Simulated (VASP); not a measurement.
Input of a VASP 6.6.1 run:

INCAR

```
PREC = Accurate
ENCUT = 520
EDIFF = 1E-6
ISMEAR = 1
SIGMA = 0.1
LREAL = False
LASPH = True
NELM = 150
ALGO = Normal
ISIF = 2
LWAVE = False
LCHARG = False
MAGMOM = 0 0 0 0 0 0
LORBIT = 11
LSORBIT = True
GGA_COMPAT = False
LORBMOM = True
LMAXMIX = 4
GGA = RE
NBANDS = 28
```

Contents of KPOINTS:

```
regular mesh
0
Gamma
  10 10 9
```

POSCAR

```
TaN
1.0
    2.9380000000      0.0000000000      0.0000000000
   -1.4690000000      2.5443826363      0.0000000000
    0.0000000000      0.0000000000      2.8830000000
Ta N
1 1
Direct
    0.0000000000      0.0000000000      0.5000000000
    0.6666666667      0.3333333333      0.0000000000
```

Potentials or basis: VASP PAW PBE potentials, release 64 (Ta_pv, N).

Run with:

```sh
$ cat potpaw_PBE.64/Ta_pv/POTCAR potpaw_PBE.64/N/POTCAR > POTCAR
$ mpirun -np 1 vasp_ncl > vasp.out
```

Task: What does it give for the net moment?

Result: 0.00 μB per cell.

Task: Estimate the pressure.

Result: 9.2 GPa.

Moments on the atoms (μB; x, y, z):
```
Ta  0.00 0.00 0.00
N   0.00 0.00 0.00
```

Caveat: the cell stands under pressure; the PAW data sets were made with another functional, which shifts forces and pressure a little.

The revPBE single point with spin-orbit coupling behind this (2 atoms in its input) took 79 s (wall time) on one MPI rank of Intel Xeon Platinum 8559C (Emerald Rapids). The host was shared with other jobs, which can slow a run.
